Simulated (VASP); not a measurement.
Crystal: SiC.

```
Si C
1.0
     1.53890   -2.66750    0.00000
     1.53890    2.66750    0.00000
     0.00000    0.00000   15.12190
Si C
6 6
Direct
  0.19028 0.84659 0.81244
  0.80605 0.14928 0.30606
  0.48143 0.48860 0.97201
  0.49194 0.50450 0.47245
  0.86035 0.18797 0.64448
  0.17994 0.84493 0.14261
  0.18304 0.84220 0.68303
  0.83349 0.16791 0.18168
  0.82752 0.15110 0.51669
  0.16411 0.82702 0.01751
  0.49416 0.50838 0.84907
  0.51060 0.50923 0.34619
```

This cell differs from its parent crystal: atoms moved at random.

- Program: VASP 6.6.1
- Task: relaxation of the atoms
- Functional: PBE
- Potentials or basis: VASP PAW PBE potentials, release 64 (Si, C)
- Cutoff: 640 eV
- k mesh: 8 × 8 × 2
- Occupations: gaussian, width 0.03 eV
- Spin: no spin polarisation

At the start: pressure 3.7 GPa; volume 10.35 Å³/atom.

Task: How do energy, volume and symmetry change on relaxing?

Result: Over 31 steps the energy falls by 36.2 meV/atom; space group Cm (No. 8, to 0.1 Å) before, P6_3mc (No. 186, to 0.1 Å).

The path:
| step | energy change (eV) | largest force (eV/Å) | pressure (GPa) |
| --- | --- | --- | --- |
| 1 | 0.0000 | 2.6169 | 3.73 |
| 2 | -0.1068 | 2.6306 | 3.60 |
| 3 | -0.3933 | 0.6079 | 3.01 |
| 4 | -0.4104 | 0.4038 | 2.99 |
| 5 | -0.4134 | 0.2766 | 2.98 |
| 6 | -0.4226 | 0.1634 | 2.97 |
| 7 | -0.4241 | 0.2611 | 2.97 |
| 8 | -0.4299 | 0.1293 | 2.97 |
| 9 | -0.4302 | 0.1863 | 2.98 |
| 10 | -0.4332 | 0.0720 | 2.97 |
| 11 | -0.4333 | 0.0719 | 2.97 |
| 12 | -0.4337 | 0.0429 | 2.97 |
| 13 | -0.4337 | 0.0378 | 2.97 |
| 14 | -0.4339 | 0.0334 | 2.97 |
| 15 | -0.4342 | 0.0531 | 2.97 |
| 16 | -0.4343 | 0.0262 | 2.97 |
| 17 | -0.4344 | 0.0186 | 2.97 |
| 18 | -0.4344 | 0.0232 | 2.97 |
| 19 | -0.4345 | 0.0182 | 2.97 |
| 20 | -0.4345 | 0.0178 | 2.97 |
| 21 | -0.4346 | 0.0136 | 2.97 |
| 22 | -0.4346 | 0.0155 | 2.97 |
| 23 | -0.4346 | 0.0189 | 2.97 |
| 24 | -0.4346 | 0.0176 | 2.97 |
| 25 | -0.4347 | 0.0154 | 2.97 |
| 26 | -0.4347 | 0.0166 | 2.97 |
| 27 | -0.4347 | 0.0045 | 2.97 |
| 28 | -0.4347 | 0.0046 | 2.97 |
| 29 | -0.4347 | 0.0029 | 2.97 |
| 30 | -0.4347 | 0.0040 | 2.97 |
| 31 | -0.4347 | 0.0019 | 2.97 |

Final structure:
```
CELL_PARAMETERS angstrom
1.53890 -2.66750 0.00000
1.53890 2.66750 0.00000
0.00000 0.00000 15.12190
ATOMIC_POSITIONS crystal
Si 0.16834 0.83567 0.80783
Si 0.83541 0.16888 0.30781
Si 0.50175 0.50242 0.97454
Si 0.50217 0.50231 0.47454
Si 0.83519 0.16892 0.64133
Si 0.16859 0.83566 0.14131
C 0.16843 0.83562 0.68286
C 0.83534 0.16893 0.18284
C 0.83543 0.16904 0.51636
C 0.16849 0.83568 0.01636
C 0.50160 0.50242 0.84924
C 0.50216 0.50215 0.34922
```

Caveat: the cell differs from its parent crystal (atoms moved at random).

Time and hardware: the PBE relaxation behind this (12 atoms in its input) needed 7.7 min of wall time on 8 MPI ranks of Intel Xeon 6975P-C (Granite Rapids). Launch command: `mpirun -np 8 vasp_std > vasp.out`. The host was shared, so the time is rough.
